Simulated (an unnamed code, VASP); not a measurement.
# One calculation of LiH, two programs

```
CELL_PARAMETERS angstrom
4.36681 0.00000 0.00000
0.00000 2.94484 0.00000
-0.77765 0.00000 5.75436
ATOMIC_POSITIONS crystal
Li 0.00000 0.00000 0.00000
Li 0.00000 0.50000 0.50000
H 0.99619 0.00000 0.28668
H 0.00381 0.00000 0.71332
```

Change from the starting cell: ordered vacancies on the anion sites of cadmium iodide (P2/m, No. 10).

Alike in both runs: task relaxation of cell and atoms; functional PBE; k mesh 6 × 10 × 6; occupations gaussian, width 0.02 eV; no spin polarisation.

|  | VASP | unnamed code |
| --- | --- | --- |
| version | VASP 6.6.1 | unnamed code |
| potentials or method | VASP PAW PBE potentials, release 64 (Li_sv, H), cutoff 600 eV | scalar-relativistic, plane waves, PAW |
| valence electrons in the cell | 8 | 8 |

|  | VASP | unnamed code | unnamed code less VASP |
| --- | --- | --- | --- |
| gap on the k mesh at the Fermi level, each at its own relaxed structure (eV) | 0.27 | 0.28 | +0.004 |
| relaxed volume (Å³/atom) | 9.63 | 9.68 | +0.053 |
| relaxed cell length with the largest relative difference (Å) | 6.313 | 6.336 | +0.0230 |

Noted on VASP's run: the cutoff is short for stress, so the pressure is rough; the volume moved by over 15 %.

Time and hardware:

|  | VASP | unnamed code |
| --- | --- | --- |
| wall time | not given | 96 s |
| run on | 1 core | 1 thread |
| processor | Intel Xeon 6975P-C (Granite Rapids) | Arm Neoverse V2 |
| launch command | `mpirun -np 1 vasp_std > vasp.out` | `dft run input.yaml --threads 1 --pin off --max-ram 2048MiB --backend cpu --events-out ev --progress --plain --runs-dir out` |

Each time is that of a single run on a host shared with other jobs, which can slow it. The unnamed code's time covers its whole relaxation, of 24 steps. The unnamed code was a development build. These times show the scale of the cost.
